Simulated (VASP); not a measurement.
Write the native input for VASP 6.6.1 that does the following.

```yaml
Task: single point
Functional: PBE
Dispersion: D3(BJ)
Potentials_or_basis: VASP PAW PBE potentials, release 64 (Al, O, H)
Cutoff: 520 eV
k_mesh: 1 × 1 × 1
Occupations: gaussian, width 0.03 eV
Spin: no spin polarisation
Dipole_correction: no
Further_INCAR_settings: LREAL = Auto; ALGO = Normal; EDIFF = 1e-06; NBANDS = 185; NELMDL = -8
```

The structure of Al24H2O37 lies in POSCAR:

```
Al24H2O37
1.0
    9.5180000000      0.0000000000      0.0000000000
   -4.7590000000      8.2428300000      0.0000000000
    0.0000000000      0.0000000000     21.5063460000
Al O H
24 37 2
Direct
    0.0000000000      0.0000000000      0.2169200000
    0.3350294550      0.1686448561      0.3046078502
   -0.0002307048     -0.0002442824      0.3590500466
    0.3333330000      0.1666670000      0.1162450000
    0.1666670000      0.3333330000      0.1941760000
    0.1691957610      0.3343490881      0.3168068801
    0.0000000000      0.5000000000      0.2169200000
    0.3347541083      0.6652833569      0.3045183801
    0.0000318100      0.4993669637      0.3581000829
    0.3333330000      0.6666670000      0.1162450000
    0.1666670000      0.8333330000      0.1941760000
    0.1666564508      0.8331687629      0.3176956758
    0.5000000000      0.0000000000      0.2169200000
    0.8331215054      0.1666643796      0.3057857245
    0.5005904000      0.0002060596      0.3591246470
    0.8333330000      0.1666670000      0.1162450000
    0.6666670000      0.3333330000      0.1941760000
    0.6650839538      0.3344579456      0.3174078274
    0.5000000000      0.5000000000      0.2169200000
    0.8306870829      0.6656618105      0.3052827916
    0.5000349576      0.4999716804      0.3766739402
    0.8333330000      0.6666670000      0.1162450000
    0.6666670000      0.8333330000      0.1941760000
    0.6663040999      0.8314460685      0.3167670681
    0.1531200000      0.0000000000      0.1552100000
    0.0000000000      0.1531200000      0.1552100000
    0.3468800000      0.3468800000      0.1552100000
    0.4946970557      0.1754503795      0.3589934637
    0.3277531622      0.3214191347      0.3571455868
    0.1809828138      0.0057665454      0.3586787719
    0.0106604323      0.3361577173      0.2592681406
    0.1645901213      0.1758686686      0.2581393244
    0.3209058576      0.4878231723      0.2568563285
    0.1531200000      0.5000000000      0.1552100000
    0.0000000000      0.6531200000      0.1552100000
    0.3468800000      0.8468800000      0.1552100000
    0.4952605200      0.6730326043      0.3571115878
    0.3252289717      0.8186837871      0.3588994303
    0.1818066126      0.5045204547      0.3603272686
    0.0114232187      0.8353834874      0.2585112978
    0.1644796015      0.6748720453      0.2589260997
    0.3240690384      0.9881793056      0.2585262135
    0.6531200000      0.0000000000      0.1552100000
    0.5000000000      0.1531200000      0.1552100000
    0.8468800000      0.3468800000      0.1552100000
    0.9970227133      0.1767856693      0.3591585725
    0.8234257238      0.3194453066      0.3588679059
    0.6804868203      0.0035162685      0.3588851276
    0.5124150442      0.3334856760      0.2568157517
    0.6646286822      0.1749854638      0.2587224436
    0.8242925044      0.4890365610      0.2586603214
    0.6531200000      0.5000000000      0.1552100000
    0.5000000000      0.6531200000      0.1552100000
    0.8468800000      0.8468800000      0.1552100000
    0.9943392484      0.6747977635      0.3586742356
    0.8240487198      0.8190564827      0.3589722239
    0.6773319627      0.5049906409      0.3587107420
    0.5112576380      0.8354389633      0.2581357905
    0.6667803954      0.6788038973      0.2567901312
    0.8252950995      0.9900208756      0.2587531802
    0.4240100645      0.5009730229      0.4619567687
    0.3912028546      0.5817496944      0.4523002870
    0.3224098780      0.3967465113      0.4608120804
```

One way to write it, as run:

INCAR

```
SYSTEM = Al24H2O37
PREC     = Accurate       ! precision mode
ENCUT    = 520            ! plane-wave cutoff, eV
EDIFF    = 1E-6           ! SCF threshold, eV
ISMEAR   = 0              ! smearing method
SIGMA    = 0.03           ! smearing width, eV
LREAL    = Auto         
LASPH    = .TRUE.         ! aspherical terms in the spheres
NELM     = 120            ! most SCF steps
ALGO     = Normal         ! electronic algorithm
ISIF     = 2              ! what is computed and relaxed
LWAVE    = .FALSE.        ! write WAVECAR
LCHARG   = .FALSE.        ! write CHGCAR
GGA      = PE             ! functional
IVDW     = 12             ! dispersion correction
NBANDS   = 185            ! bands
GGA_COMPAT= .FALSE.      
NELMDL   = -8
```

KPOINTS

```
Automatic mesh
0
G
  1 1 1
  0 0 0
```

Potentials or basis: VASP PAW PBE potentials, release 64 (Al, O, H).

The run is started by

```console
$ cat potpaw_PBE.64/Al/POTCAR potpaw_PBE.64/O/POTCAR potpaw_PBE.64/H/POTCAR > POTCAR
$ mpirun -np 1 vasp_gam > vasp.out
```

Results of the run:

```yaml
Largest_force: 6.585 eV/Å
Dispersion_energy_per_atom: -0.157 eV
```

Caveat: the k points lie up to 0.76 Å⁻¹ apart; there is no dipole correction, which matters where the two faces differ.

Run time: 27 min on 1 thread of Oxide Virtual Turin-like Processor (shared host), peak memory 1.4 GiB.
